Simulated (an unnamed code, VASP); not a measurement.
## Al6W in VASP and in the unnamed code

```xyz
7
Lattice="5.6222 0.0000 0.0000 0.0000 5.6222 0.0000 0.0000 0.0000 3.7551" Properties=species:S:1:pos:R:3 pbc="T T T"
Al    4.2598    4.2598    0.0000
Al    1.3624    1.3624    0.0000
Al    1.3624    4.2598    0.0000
Al    4.2598    1.3624    0.0000
Al    2.8111    0.0000    1.8776
Al    0.0000    2.8111    1.8776
W     2.8111    2.8111    1.8776
```

Alike in both runs: task relaxation of cell and atoms; functional PBE; k mesh 6 × 6 × 8; occupations gaussian, width 0.1 eV; no spin polarisation.

|  | VASP | unnamed code |
| --- | --- | --- |
| version | VASP 6.6.1 | unnamed code |
| potentials or method | VASP PAW PBE potentials, release 64 (Al, W_sv) | scalar-relativistic, plane waves, PAW |
| plane-wave cutoff (eV) | 600 | 420 |
| valence electrons in the cell | 32 | 32 |

|  | VASP | unnamed code | unnamed code less VASP |
| --- | --- | --- | --- |
| gap on the k mesh at the Fermi level, each at its own relaxed structure (eV) | none | none | - |
| relaxed volume (Å³/atom) | 16.96 | 16.96 | +0.003 |
| relaxed length of the cell vector where the two differ most in proportion (Å) | 3.757 | 3.757 | -0.0007 |

A gap of «none» marks a metal or a gap that the smearing closes.

Spin-orbit coupling is off throughout.

Cost of the runs:

- unnamed code: 6.3 s of wall time on 3 threads of an Intel Xeon 6975P-C (Granite Rapids), started by `dft run input.yaml --threads 3 --pin off --max-ram 7680MiB --backend cpu --events-out ev --progress --plain --runs-dir out`.

Each run was timed once on a shared host, so it is rough. The unnamed code's time covers its whole relaxation, of 4 steps. The unnamed code was a development build. These times show the scale of the cost.
